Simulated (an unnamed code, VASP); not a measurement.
# One calculation of SnSe2, two programs

File POSCAR:

```
SnSe2
1.0
    3.9886010530      0.0000000000      0.0000000000
   -1.9943005265      3.4542298374      0.0000000000
    0.0000000000      0.0000000000     30.0650267632
Sn Se
1 2
Direct
    0.0000000000      0.0000000000      0.2993511388
    0.3333333333      0.6666666667      0.3499932602
    0.6666666667      0.3333333333      0.2487090174
```

The input INCAR.step1:

```
SYSTEM = SnSe2
PREC = Accurate
ENCUT = 400
EDIFF = 1E-5
ISMEAR = 0
SIGMA = 0.01
LREAL = .FALSE.
LASPH = .TRUE.
NELM = 120
ALGO = Normal
ISIF = 2
LWAVE = .TRUE.
LCHARG = .FALSE.
LDIPOL = .TRUE.
IDIPOL = 3
DIPOL = 0.5 0.5 0.299
GGA = PE
NBANDS = 20
GGA_COMPAT = .FALSE.
NELMDL = -8
```

INCAR.step2

```
SYSTEM = SnSe2
PREC = Accurate
ENCUT = 400
EDIFF = 1E-6
ISMEAR = 0
SIGMA = 0.01
LREAL = .FALSE.
LASPH = .TRUE.
NELM = 120
ALGO = Normal
ISIF = 2
LWAVE = .FALSE.
LCHARG = .FALSE.
LDIPOL = .TRUE.
IDIPOL = 3
DIPOL = 0.5 0.5 0.299
GGA = PE
LHFCALC = .TRUE.
HFSCREEN = 0.2079
PRECFOCK = Normal
ISTART = 1
NBANDS = 20
GGA_COMPAT = .FALSE.
```

KPOINTS

```
regular mesh
0
G
  6 6 1
  0 0 0
```

Input for the unnamed code:

```yaml
crystal:
  lattice:
    - [3.988601053, 0.0, 0.0]
    - [-1.9943005265, 3.4542298374, 0.0]
    - [0.0, 0.0, 30.0650267632]
  atoms:
    - { symbol: Sn, position: [0.0, 0.0, 0.2993511388] }
    - { symbol: Se, position: [0.3333333333, 0.6666666667, 0.3499932602] }
    - { symbol: Se, position: [0.6666666667, 0.3333333333, 0.2487090174] }
  periodic: [true, true, false]
kpoints:
  mp_grid: { grid: [6, 6, 1] }
  band_path:
    path:
      - [0.0, 0.0, 0.0]
      - [0.5, 0.0, 0.0]
      - [0.3333333333, 0.3333333333, 0.0]
      - [0.0, 0.171875, 0.0]
      - [0.0, 0.5, 0.0]
    npoints: 1
hamiltonian:
  xc: hse06
scf:
  occupations: { method: fixed }
  n_extra_bands: 4
output:
  forces: true
  stress: true
  eigenvalues: true
  write_density: true
  write_potential: true
  elf: true
  volumetric_format: npy
```

Change from the starting cell: hydrostatic strain +4.0%.

Alike in both runs: task single point; functional HSE06; k mesh 6 × 6 × 1; no spin polarisation.

```csv
,VASP,unnamed code
version,VASP 6.6.1,unnamed code
potentials or method,"VASP PAW PBE potentials, release 64 (Sn_d, Se)","plane waves, PAW"
plane-wave cutoff (eV),400,420
occupations,"gaussian, width 0.01 eV",fixed
valence electrons in the cell,26,46
```

The unnamed code gave:

```
gap on the k mesh at the Fermi level (eV) : 1.61
rms of the force components (eV/Å)        : 0.076
```

Task: Which values does VASP return?

Result: gap on the k mesh at the Fermi level (eV): 1.62; rms of the force components (eV/Å): 0.083.

Atom by atom the forces differ by 0.007 eV/Å (rms over components). VASP's potentials hold 26 valence electrons a cell and the unnamed code's 46, so a difference there can come from the potentials and not from the codes. The unnamed code's warnings: stress exchange threshold loose, stress scf threshold loose.

Cost of the runs:

|  | unnamed code | VASP |
| --- | --- | --- |
| wall time | 64 s | not given |
| run on | 2 threads | 1 core |
| processor | AMD EPYC 7R13 (Zen 3) | AMD EPYC 9R45 (Zen 5) |
| GPUs | 1 NVIDIA H100 GPU | none |
| launch command | not recorded | `mpirun -np 1 vasp_std > vasp.out` |

Each run was timed once on a host shared with other jobs, which can slow it. A run may also have computed things that aren't shown. The unnamed code was a development build.
